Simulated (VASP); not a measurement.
Set up this calculation in VASP 6.6.1, as the native input.

| Property | Result |
| --- | --- |
| Task | single point |
| Functional | PBE |
| Potentials or basis | VASP PAW PBE potentials, release 64 (Er, Pd, Ge_d) |
| Cutoff | 520 eV |
| k mesh | 5 × 5 × 4, shifted |
| Occupations | fermi-dirac, width 0.1 eV |
| Spin | collinear spin, ferromagnetic start |
| Starting moments | [2.79, 0.0, 0.0, 0.0, 0.0] μB |
| Dipole correction | no |
| Further INCAR settings | ALGO = Normal; EDIFF = 1e-06; NBANDS = 47 |

The structure of ErGe2Pd2 lies in POSCAR:

```
ErGe2Pd2
1.0
   -0.0027060000      4.1374610000     -0.0139400000
    4.1340760000     -0.0027060000      0.0625320000
    1.9877390000      2.0847540000     -5.1728550000
Er Pd Ge
1 2 2
Direct
    0.9701830000      0.9449700000      0.0148770000
    0.7303800000      0.2287980000      0.5205030000
    0.2401300000      0.7599340000      0.4842870000
    0.4093930000      0.4110480000      0.2407120000
    0.5875440000      0.6059600000      0.7551740000
```

These files were run (other wordings do the same):

INCAR

```
ALGO     = Normal         # electronic algorithm
EDIFF    = 1E-6           # SCF threshold, eV
ENCUT    = 520            # plane-wave cutoff, eV
GGA      = PE             # functional
ISIF     = 2              # what is computed and relaxed
ISMEAR   = -1             # smearing method
ISPIN    = 2              # spin polarisation
LASPH    = True           # aspherical terms in the spheres
LCHARG   = False          # write CHGCAR
LMAXMIX  = 6              # l up to which the mixer works
LORBIT   = 11             # projections on sites
LREAL    = False          # projectors in reciprocal space
LWAVE    = False          # write WAVECAR
MAGMOM   = 2.79 0 0 0 0   # initial moments
NBANDS   = 47             # bands
NELM     = 150            # most SCF steps
PREC     = Accurate       # precision mode
SIGMA    = 0.1            # smearing width, eV
```

KPOINTS

```
Automatic mesh
0
Gamma
  5 5 4
  0.5 0.5 0.5
```

Potentials or basis: VASP PAW PBE potentials, release 64 (Er, Pd, Ge_d).

The run is started by

```console
$ cat potpaw_PBE.64/Er/POTCAR potpaw_PBE.64/Pd/POTCAR potpaw_PBE.64/Ge_d/POTCAR > POTCAR
$ mpirun -np 1 vasp_std > vasp.out
```

Results of the run:

```
Pressure                                              : 10.0 GPa
Largest force                                         : 2.720 eV/Å
Net moment                                            : 2.55 μB per cell
Site moments                                          : Er +2.51; Pd +0.00; Ge -0.00 μB
Valence electrons inside the program's atomic spheres : Er 19.59; Pd 9.73, 9.74; Ge 12.50, 12.47
```

Caveat: the magnetic or orbital state may not be the lowest; the cell stands under pressure; forces of over 1 eV/Å act on the atoms, so gaps and moduli don't describe the material at rest.

Wall time 20 min on 1 thread of Intel(R) Xeon(R) 6975P-C (Granite Rapids), with other jobs on the host, peak memory 0.51 GiB.
